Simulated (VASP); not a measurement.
Write the native input for VASP 6.6.1 that does the following.

```yaml
Task: single point
Functional: HSE06
Potentials_or_basis: VASP PAW PBE potentials, release 64 (Ag, Cl)
Cutoff: 520 eV
k_mesh: 6 × 6 × 6
Occupations: gaussian, width 0.01 eV
Spin: no spin polarisation
Dipole_correction: no
Grid_for_exact_exchange_PRECFOCK: Normal
Further_INCAR_settings: ALGO = Normal; EDIFF = 1e-07; NBANDS = 16
Share_of_exact_exchange: 0.25
Screening_parameter: 0.2079 1/Å
```

The system is AgCl.

```xyz
2
Lattice="3.5440 0.0000 0.0000 0.0000 3.5440 0.0000 0.0000 0.0000 3.3956" Properties=species:S:1:pos:R:3 pbc="T T T"
Ag    0.0000    0.0000    0.0000
Cl    1.7720    1.7720    1.6978
```

This cell differs from its parent crystal: biaxial xy strain +4.4%.

These files were run (other wordings do the same):

POSCAR

```
AgCl
1.0
    3.5439752393      0.0000000000      0.0000000000
    0.0000000000      3.5439752393      0.0000000000
    0.0000000000      0.0000000000      3.3955880419
Ag Cl
1 1
Direct
    0.0000000000      0.0000000000      0.0000000000
    0.5000000000      0.5000000000      0.5000000000
```

INCAR.step1

```
SYSTEM = AgCl
ALGO     = Normal         ! electronic algorithm
EDIFF    = 1E-5           ! SCF threshold, eV
ENCUT    = 520            ! plane-wave cutoff, eV
GGA      = PE             ! functional
ISIF     = 2              ! what is computed and relaxed
ISMEAR   = 0              ! smearing method
KPAR     = 2            
LASPH    = .TRUE.         ! aspherical terms in the spheres
LCHARG   = .FALSE.        ! write CHGCAR
LREAL    = .FALSE.        ! projectors in reciprocal space
LWAVE    = .TRUE.         ! write WAVECAR
NBANDS   = 16             ! bands
NELM     = 60             ! most SCF steps
PREC     = Accurate       ! precision mode
SIGMA    = 0.01           ! smearing width, eV
```

INCAR.step2

```
SYSTEM = AgCl
ALGO     = Normal         ! electronic algorithm
EDIFF    = 1E-7           ! SCF threshold, eV
ENCUT    = 520            ! plane-wave cutoff, eV
GGA      = PE             ! functional
HFSCREEN = 0.2079         ! screening, 1/A
ISIF     = 2              ! what is computed and relaxed
ISMEAR   = 0              ! smearing method
ISTART   = 1            
KPAR     = 2            
LASPH    = .TRUE.         ! aspherical terms in the spheres
LCHARG   = .FALSE.        ! write CHGCAR
LHFCALC  = .TRUE.         ! exact exchange
LREAL    = .FALSE.        ! projectors in reciprocal space
LWAVE    = .FALSE.        ! write WAVECAR
NBANDS   = 16             ! bands
NELM     = 60             ! most SCF steps
PREC     = Accurate       ! precision mode
PRECFOCK = Normal       
SIGMA    = 0.01           ! smearing width, eV
```

KPOINTS

```
k-points
0
G
  6 6 6
  0 0 0
```

Potentials or basis: VASP PAW PBE potentials, release 64 (Ag, Cl).

Run with:

```console
$ cat potpaw_PBE.64/Ag/POTCAR potpaw_PBE.64/Cl/POTCAR > POTCAR
$ cp INCAR.step1 INCAR
$ mpirun -np 2 vasp_std > vasp.out
$ cp INCAR.step2 INCAR
$ mpirun -np 2 vasp_std > vasp.out
```

It gave:

```yaml
Pressure: -2.5 GPa
Band_gap_on_the_k_mesh: 1.87 eV (least direct gap 2.97 eV)
```

Caveat: the cell differs from its parent crystal (biaxial xy strain +4.4%); the structure was generated, so it needn't be the stable form of AgCl; the PAW data sets were made with another functional, which shifts forces and pressure a little.

It took 38 min on 2 MPI ranks on Intel(R) Xeon(R) Platinum 8259CL CPU @ 2.50GHz (Skylake/Cascade Lake), with other jobs on the host, peak memory 0.28 GiB a rank.
